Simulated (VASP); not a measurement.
# Sn (Immm) in VASP: single point with PBEsol+D3(BJ)

Aim: the single point of Sn with PBEsol+D3(BJ).

Everything below comes from runs of VASP 6.6.1. Logs are shortened: lines on timing, memory, paths and dates and some standing lists are left out, and cuts for length are marked.

## 1. The cell of the first run

It takes space group Immm (No. 71, orthorhombic). Conventional cell: a = 3.453 Å, b = 3.551 Å, c = 4.677 Å, α = 90.00°, β = 90.00°, γ = 90.00°. Sn (site symmetry mmm) has 14 Sn at 3.41 to 4.68 Å within 4.7 Å.

## 2. Single point, PBEsol+D3(BJ)

The input, INCAR:

```
PREC     = Accurate       # precision mode
ENCUT    = 500            # plane-wave cutoff, eV
EDIFF    = 1E-6           # SCF threshold, eV
ISMEAR   = 0              # smearing method
SIGMA    = 0.1            # smearing width, eV
LREAL    = F              # projectors in reciprocal space
LASPH    = T              # aspherical terms in the spheres
NELM     = 120            # most SCF steps
ALGO     = Normal         # electronic algorithm
ISIF     = 2              # what is computed and relaxed
LWAVE    = F              # write WAVECAR
LCHARG   = T              # write CHGCAR
GGA      = PS             # functional
IVDW     = 12             # dispersion correction
LELF     = T              # ELF
LVHAR    = T            
NBANDS   = 13             # bands
GGA_COMPAT= F
```

The input, KPOINTS:

```
regular mesh
0
Gamma
  8 8 8
```

The input, POSCAR:

```
Sn
1.0
   -1.7265390000      1.7755470000      2.3383420000
    1.7265390000     -1.7755470000      2.3383420000
    1.7265390000      1.7755470000     -2.3383420000
Sn
1
Direct
    0.0000000000      0.0000000000      0.0000000000
```

Potentials or basis: VASP PAW PBE potentials, release 64 (Sn_d).

The run is started by

```
cat potpaw_PBE.64/Sn_d/POTCAR > POTCAR
mpirun -np 1 vasp_std > vasp.out
```

OUTCAR:

```text
PREC = Accurate
   ENCUT = 500
   EDIFF = 1E-6
   ISMEAR = 0
   LREAL = F
   LASPH = T
   NELM = 120
   ISIF = 2
   GGA = PS
   IVDW = 12
 IVDW          = 12

 ion  position               nearest neighbor table
   1  0.000  0.000  0.000-

  LATTYP: Found a body centered orthorhombic cell.
 ALAT       =     3.4530780000
 B/A-ratio  =     1.0283851103
 C/A-ratio  =     1.3543522620

  Lattice vectors:

 A1 = (  -1.7265390000,   1.7755470000,   2.3383420000)
 A2 = (   1.7265390000,  -1.7755470000,   2.3383420000)
 A3 = (   1.7265390000,   1.7755470000,  -2.3383420000)

Analysis of symmetry for initial positions (statically):
=====================================================================
 Subroutine PRICEL returns:
 Original cell was already a primitive cell.

 Routine SETGRP: Setting up the symmetry group for a
 body centered orthorhombic supercell.

 Subroutine GETGRP returns: Found  8 space group operations
 (whereof  8 operations were pure point group operations)
 out of a pool of  8 trial point group operations.

The static configuration has the point symmetry D_2h.

Analysis of symmetry for dynamics (positions and initial velocities):
=====================================================================
 Subroutine PRICEL returns:
 Original cell was already a primitive cell.

 Routine SETGRP: Setting up the symmetry group for a
 body centered orthorhombic supercell.

 Subroutine GETGRP returns: Found  8 space group operations
 (whereof  8 operations were pure point group operations)
 out of a pool of  8 trial point group operations.

The dynamic configuration has the point symmetry D_2h.

 Subroutine INISYM returns: Found  8 space group operations
 (whereof  8 operations are pure point group operations),
 and found     1 'primitive' translations

----------------------------------------------------------------------------------------

                                     Primitive cell

  volume of cell :      28.6732

  direct lattice vectors                    reciprocal lattice vectors
    -1.726539000  1.775547000  2.338342000     0.000000000  0.281603359  0.213826720
     1.726539000 -1.775547000  2.338342000     0.289596702  0.000000000  0.213826720
     1.726539000  1.775547000 -2.338342000     0.289596702  0.281603359  0.000000000

  length of vectors
     3.406075069  3.406075069  3.406075069     0.353584952  0.359983494  0.403938983

  position of ions in fractional coordinates (direct lattice)
     0.000000000  0.000000000  0.000000000

  ion indices of the primitive-cell ions
   primitive index   ion index
                 1           1

----------------------------------------------------------------------------------------

 KPOINTS: regular mesh

Automatic generation of k-mesh.
 Grid dimensions read from file:
 generate k-points for:    8    8    8

 Generating k-lattice:

  Cartesian coordinates                     Fractional coordinates (reciprocal lattice)
     0.000000000  0.035200420  0.026728340     0.125000000  0.000000000 -0.000000000
     0.036199588  0.000000000  0.026728340     0.000000000  0.125000000  0.000000000
     0.036199588  0.035200420  0.000000000    -0.000000000  0.000000000  0.125000000

  Length of vectors
     0.044198119  0.044997937  0.050492373

  Shift w.r.t. Gamma in fractional coordinates (k-lattice)
     0.000000000  0.000000000  0.000000000

 Subroutine IBZKPT returns following result:
 ===========================================

 Found     95 irreducible k-points:

 Following reciprocal coordinates:
            Coordinates               Weight
  0.000000  0.000000  0.000000      1.000000
  0.125000  0.000000  0.000000      4.000000
  0.250000  0.000000  0.000000      4.000000
  0.375000  0.000000  0.000000      4.000000
  0.500000  0.000000  0.000000      2.000000
 -0.000000  0.125000  0.000000      4.000000
[... 16 lines left out ...]
  0.125000  0.375000  0.000000      8.000000
  0.250000  0.375000  0.000000      8.000000
 [... further k-points ...]
   k-points           NKPTS =     95   k-points in BZ     NKDIM =     95   number of bands    NBANDS=     13
   number of dos      NEDOS =    301   number of ions     NIONS =      1
   total plane-waves  NPLWV =  21952
   dimension x,y,z NGX =    28 NGY =   28 NGZ =   28
   dimension x,y,z NGXF=    56 NGYF=   56 NGZF=   56
   ions per type =               1
   NGX,Y,Z   is equivalent  to a cutoff of  13.67, 13.67, 13.67 a.u.
   NGXF,Y,Z  is equivalent  to a cutoff of  27.33, 27.33, 27.33 a.u.
 SYSTEM =  unknown system
   PREC   = accura    normal or accurate (medium, high low for compatibility)
   ISTART =      0    job   : 0-new  1-cont  2-samecut
   ICHARG =      2    charge: 1-file 2-atom 10-const
   ISPIN  =      1    spin polarized calculation?
   LNONCOLLINEAR =      F non collinear calculations
   LSORBIT =      F    spin-orbit coupling
   LASPH  =      T    aspherical Exc in radial PAW
   ENCUT  =  500.0 eV  36.75 Ry    6.06 a.u.   6.21  6.21  6.21*2*pi/ulx,y,z
   NELM   =    120;   NELMIN=  2; NELMDL= -5     # of ELM steps
   EDIFF  = 0.1E-05   stopping-criterion for ELM
   LREAL  =      F    real-space projection
   EDIFFG = 0.1E-04   stopping-criterion for IOM
   NSW    =      0    number of steps for IOM
   IBRION =     -1    ionic relax: 0-MD 1-quasi-New 2-CG
   NFREE  =      0    steps in history (QN), initial steepest desc. (CG)
   ISIF   =      2    stress and relaxation
   ISYM   =      2    0-nonsym 1-usesym 2-fastsym
   POTIM  = 0.5000    time-step for ionic-motion
   TEBEG  =    0.0;   TEEND  =   0.0 temperature during run
   PSTRESS=    0.0 pullay stress
   NELECT =      14.0000    total number of electrons
   NUPDOWN=      -1.0000    fix difference up-down
   EMIN   =  10.00;   EMAX   =-10.00  energy-range for DOS
   EFERMI =   0.00;   METHOD = LEGACY
   ISMEAR =     0;   SIGMA  =   0.10  broadening in eV -4-tet -1-fermi 0-gaus
   EFERMI_NEDOS =   21; number of points for ismear=-14 and -15
   IALGO  =     38    algorithm
   IMIX   =      4    mixing-type and parameters
     AMIX     =   0.40;   BMIX     =  1.00
     AMIX_MAG =   1.60;   BMIX_MAG =  1.00
  volume/ion in A,a.u.               =      28.67       193.50
  Fermi-wavevector in a.u.,A,eV,Ry     =   1.289116  2.436076 22.610433  1.661820
  Thomas-Fermi vector in A             =   2.421028
   LORBIT       =      0    0 simple, 1 ext, 2 COOP (PROOUT), +10 PAW based schemes
   GGA     = PS    functional components
   LHFCALC =     F    Hartree Fock is set to
   AEXX    =    0.0000 exact exchange contribution
   IVDW    =    12    specifies the selected vdW correction
   LEPSILON=     F    determine dielectric tensor
   LRPA    =     F    only Hartree local field effects (RPA)
 non-spin polarized calculation
 Gauss-broadening in eV      SIGMA  =   0.10
  energy-cutoff  :      500.00
  volume of cell :       28.67
 maximum number of plane-waves:       743
 NGX is ok and might be reduce to    28

 number of electron      13.9999998 magnetization

 Free energy of the ion-electron system (eV)
  ---------------------------------------------------
  ext. energy  EPLUGINS =         0.00000000
  ---------------------------------------------------
  free energy    TOTEN  =        -4.22259037 eV

  energy without entropy =       -4.21942937  energy(sigma->0) =       -4.22100987

 E-fermi :   7.4015     XC(G=0): -10.2540

 val. band max:        7.3860823672   @ k =   0.2500   0.2500   0.0000
 cond. band min:       7.4044188516   @ k =   0.5000   0.5000   0.2500
 fundamental gap:      0.0183364845
 Fermi energy:         7.4015249689

 k-point     1 :       0.0000    0.0000    0.0000
  band No.  band energies     occupation
      1     -14.0990      2.00000
      2     -14.0870      2.00000
      3     -14.0635      2.00000
      4     -14.0334      2.00000
      5     -14.0011      2.00000
      6      -3.4239      2.00000
      7      14.3666      0.00000
      8      14.5074      0.00000
      9      14.9111      0.00000
     10      17.9748      0.00000
     11      18.4883      0.00000
     12      18.9905      0.00000
     13      19.1553      0.00000

 k-point     2 :       0.1250    0.0000    0.0000
  band No.  band energies     occupation
      1     -14.0923      2.00000
      2     -14.0778      2.00000
      3     -14.0617      2.00000
      4     -14.0292      2.00000
      5     -14.0017      2.00000
      6      -3.1224      2.00000
      7      11.8117      0.00000
      8      14.2049      0.00000
      9      14.3835      0.00000
     10      17.1865      0.00000
     11      19.3288      0.00000
     12      19.7381      0.00000
     13      20.6367      0.00000

 k-point     3 :       0.2500    0.0000    0.0000
  band No.  band energies     occupation
      1     -14.0829      2.00000
      2     -14.0740      2.00000
      3     -14.0606      2.00000
      4     -14.0003      2.00000
      5     -13.9939      2.00000
      6      -2.2213      2.00000
      7       8.0938      0.00000
      8      13.4894      0.00000
      9      13.7629      0.00000
     10      16.8512      0.00000
     11      18.8131      0.00000
     12      18.8697      0.00000
     13      20.4765      0.00000
[... 305 lines left out ...]
 k-point    23 :       0.1250    0.3750    0.0000
  band No.  band energies     occupation
      1     -14.0901      2.00000
      2     -14.0697      2.00000
      3     -14.0455      2.00000
      4     -13.9692      2.00000
      5     -13.9580      2.00000
      6       0.2207      2.00000
      7       4.3177      2.00000
      8      10.0078      0.00000
      9      12.6763      0.00000
     10      16.2287      0.00000
     11      17.7360      0.00000
     12      19.4510      0.00000
     13      20.7570      0.00000

 k-point    24 :       0.2500    0.3750    0.0000
  band No.  band energies     occupation
      1     -14.1004      2.00000
      2     -14.0358      2.00000
      3     -14.0168      2.00000
      4     -13.9926      2.00000
      5     -13.9648      2.00000
      6       1.4176      2.00000
      7       4.3847      2.00000
      8       7.0493      2.00000
      9      11.4501      0.00000
     10      14.7539      0.00000
     11      20.0663      0.00000
     12      22.2440      0.00000
     13      23.0785      0.00000

 [... further k-points ...]

------------------------ aborting loop because EDIFF is reached ----------------------------------------

 Edisp (eV)   -0.36825

 E8    (eV) :    -0.2595

  FORCE on cell =-STRESS in cart. coord.  units (eV):
  Direction    XX          YY          ZZ          XY          YZ          ZX
  --------------------------------------------------------------------------------------
  -------------------------------------------------------------------------------------
  Total      -1.05699    -0.96472    -1.16416     0.00000     0.00000     0.00000
  in kB     -59.06177   -53.90570   -65.04980     0.00000     0.00000     0.00000
  external pressure =      -59.34 kB  Pullay stress =        0.00 kB

 VOLUME and BASIS-vectors are now :
 -----------------------------------------------------------------------------
  energy-cutoff  :      500.00
  volume of cell :       28.67
      direct lattice vectors                 reciprocal lattice vectors
    -1.726539000  1.775547000  2.338342000     0.000000000  0.281603359  0.213826720
     1.726539000 -1.775547000  2.338342000     0.289596702  0.000000000  0.213826720
     1.726539000  1.775547000 -2.338342000     0.289596702  0.281603359  0.000000000

 POSITION                                       TOTAL-FORCE (eV/Angst)
 -----------------------------------------------------------------------------------
      0.00000      0.00000      0.00000         0.000000      0.000000      0.000000
 -----------------------------------------------------------------------------------
    total drift:                               -0.000000     -0.000000     -0.000000

  FREE ENERGIE OF THE ION-ELECTRON SYSTEM (eV)
  ---------------------------------------------------
  free  energy   TOTEN  =        -4.5908448769 eV

  energy  without entropy=       -4.5876838788  energy(sigma->0) =       -4.58926438
```

Wall time 62 s (1 thread of Intel Xeon 8481C, shared host); peak memory 0.18 GiB.

Results:

| Property | Result |
| --- | --- |
| Free energy | -4.5908 eV |
| Pressure | -5.9 GPa |
| Band gap on the k mesh | zero (bands 7 and 8 overlap by 8.56 eV) |
| Dispersion energy per atom | -0.368 eV |

Stress tensor (GPa, compression positive):
```
-5.91  0.00  0.00
 0.00 -5.39  0.00
 0.00  0.00 -6.50
```

Levels at points of the mesh, in eV from the Fermi level:
```
           k point  band 3  band 4  band 5  band 6  band 7  band 8  band 9  band 10  band 11  band 12
(0.00, 0.00, 0.00)  -21.47  -21.43  -21.40  -10.83    6.97    7.11    7.51    10.57    11.09    11.59
(0.50, 0.00, 0.00)  -21.47  -21.36  -21.34   -6.90   -4.45    5.19    5.93     9.63    10.03    10.16
(0.00, 0.50, 0.00)  -21.46  -21.35  -21.35   -6.65   -4.38    4.76    5.63     9.14     9.61     9.99
(0.50, 0.50, 0.00)  -21.36  -21.35  -21.33   -5.28   -3.62    2.01    2.38     5.46     5.87    19.07
(0.50, 0.50, 0.50)  -21.36  -21.33  -21.33   -4.52   -3.12    1.16    1.79     4.56     5.41    19.14
```

Caveat: the cell stands under tension; the PAW data sets were made with another functional, which shifts forces and pressure a little; spin-orbit coupling is left out, which moves the levels of the heavy elements.
